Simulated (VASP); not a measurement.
Input of a VASP 6.6.1 run:

INCAR

```
SYSTEM = HfB2
PREC = Accurate ; ENCUT = 500
EDIFF = 1E-7 ; ISMEAR = 1
SIGMA = 0.1 ; LREAL = .False.
LASPH = .True. ; NELM = 120
ALGO = Normal ; ISIF = 3
LWAVE = .False. ; LCHARG = .False.
IBRION = 2 ; NSW = 80
EDIFFG = -0.01 ; GGA_COMPAT = .False.
NELMIN = 4
```

KPOINTS

```
regular mesh
0
Gamma
  12 12 9
  0 0 0
```

Contents of POSCAR:

```
HfB2
1.0
    3.1400000000      0.0000000000      0.0000000000
   -1.5700000000      2.7193197679      0.0000000000
    0.0000000000      0.0000000000      3.4800000000
Hf B
1 2
Direct
    0.0000000000      0.0000000000      0.0000000000
    0.3333333333      0.6666666667      0.5000000000
    0.6666666667      0.3333333333      0.5000000000
```

Potentials or basis: VASP PAW LDA potentials, release 64 (Hf_pv, B).

The run is started by

```bash
$ cat potpaw_LDA.64/Hf_pv/POTCAR potpaw_LDA.64/B/POTCAR > POTCAR
$ mpirun -np 1 vasp_std > vasp.out
```

(1) Predict the relaxed volume.

(2) What does it give for the space group after relaxing (to 0.1 Å)?

(3) What does it give for the relaxed cell?

Answers

(1) 9.53 Å³/atom.

(2) P6/mmm (No. 191).

(3) a = 3.103 Å, b = 3.103 Å, c = 3.430 Å, α = 90.00°, β = 90.00°, γ = 120.00°.

The LDA cell relaxation behind this (3 atoms in its input) took 34 s (wall time) on one MPI rank of Intel Xeon (Emerald Rapids). The host was shared with other jobs.
